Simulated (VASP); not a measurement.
Write the native input for VASP 6.6.1 that does the following.

| Property | Result |
| --- | --- |
| Task | electric field gradients |
| Functional | PBE |
| Potentials or basis | VASP PAW PBE potentials, release 64 (Lu) |
| Cutoff | 520 eV |
| k mesh | 15 × 15 × 15 |
| Occupations | fermi-dirac, width 0.08 eV |
| Spin | no spin polarisation |
| Dipole correction | no |
| Further INCAR settings | ALGO = Normal; EDIFF = 1e-08; NBANDS = 18 |

The structure of Lu lies in POSCAR:

```
Lu
1.0
   -1.9104979226      1.9104979226      1.9104979226
    1.9104979226     -1.9104979226      1.9104979226
    1.9104979226      1.9104979226     -1.9104979226
Lu
1
Direct
    0.0000000000      0.0000000000      0.0000000000
```

This cell differs from its parent crystal: volume scaled by 0.9405.

These files were run (other wordings do the same):

INCAR

```
SYSTEM = Lu
ALGO = Normal
EDIFF = 1E-8
ENCUT = 520
GGA = PE
ISIF = 2
ISMEAR = -1
LASPH = .TRUE.
LCHARG = .FALSE.
LEFG = .TRUE.
LREAL = .FALSE.
LWAVE = .FALSE.
NBANDS = 18
NELM = 80
PREC = Accurate
SIGMA = 0.08
```

KPOINTS

```
k-points
0
G
  15 15 15
  0 0 0
```

Potentials or basis: VASP PAW PBE potentials, release 64 (Lu).

Launch:

```sh
$ cat potpaw_PBE.64/Lu/POTCAR > POTCAR
$ mpirun -np 1 vasp_std > vasp.out
```

Results of the run:

The pressure is 3.1 GPa.

Caveat: without QUAD_EFG the Cq values of the log hold for a quadrupole moment of 1 mb, not for the nuclei.

Run time: 2.1 min on 1 thread of AMD EPYC 7R13, on a shared host, peak memory 0.18 GiB.
